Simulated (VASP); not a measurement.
Write the native input for VASP 6.6.1 that does the following.

```yaml
Task: single point
Functional: PBE
Potentials_or_basis: VASP PAW PBE potentials, release 64 (Gd, O)
Cutoff: 600 eV
k_mesh: 5 × 5 × 5
Occupations: gaussian, width 0.05 eV
Spin: collinear spin, ferromagnetic start
Starting_moments: "[0.5, 0.0] μB"
Hubbard_terms: Gd f U = 6.0 eV
Dipole_correction: no
Further_INCAR_settings: ALGO = Normal; EDIFF = 1e-06; NBANDS = 23
```

The structure of GdO lies in POSCAR:

```
GdO
1.0
    3.0325203067      0.0000000000      0.0000000000
    0.0000000000      3.0325203067      0.0000000000
    0.0000000000      0.0000000000      3.0325203067
Gd O
1 1
Direct
    0.0000000000      0.0000000000      0.0000000000
    0.5000000000      0.5000000000      0.5000000000
```

The input as run:

INCAR

```
SYSTEM = GdO
ALGO = Normal
EDIFF = 1E-6
ENCUT = 600
GGA = PE
GGA_COMPAT = .FALSE.
ISIF = 2
ISMEAR = 0
ISPIN = 2
LASPH = .TRUE.
LCHARG = .FALSE.
LDAU = .TRUE.
LDAUJ = 0 0
LDAUL = 3 -1
LDAUPRINT = 1
LDAUTYPE = 2
LDAUU = 6 0
LMAXMIX = 6
LORBIT = 11
LREAL = .FALSE.
LWAVE = .FALSE.
MAGMOM = 0.5 0
NBANDS = 23
NELM = 200
PREC = Accurate
SIGMA = 0.05
```

KPOINTS

```
k-points
0
G
  5 5 5
  0 0 0
```

Potentials or basis: VASP PAW PBE potentials, release 64 (Gd, O).

Launch:

```sh
$ cat potpaw_PBE.64/Gd/POTCAR potpaw_PBE.64/O/POTCAR > POTCAR
$ mpirun -np 1 vasp_std > vasp.out
```

It gave:

```yaml
Pressure: -0.9 GPa
Net_moment: 7.09 μB per cell
Site_moments: Gd +6.89; O -0.04 μB
Valence_electrons_inside_the_program's_atomic_spheres: Gd 15.35; O 4.95
```

Caveat: the k points lie up to 0.41 Å⁻¹ apart; a cell with one magnetic atom can't hold antiferromagnetic order, which such compounds often take.

Wall time 40 s on 1 thread of Intel(R) Xeon(R) Processor (Emerald Rapids) (shared host), peak memory 0.16 GiB.
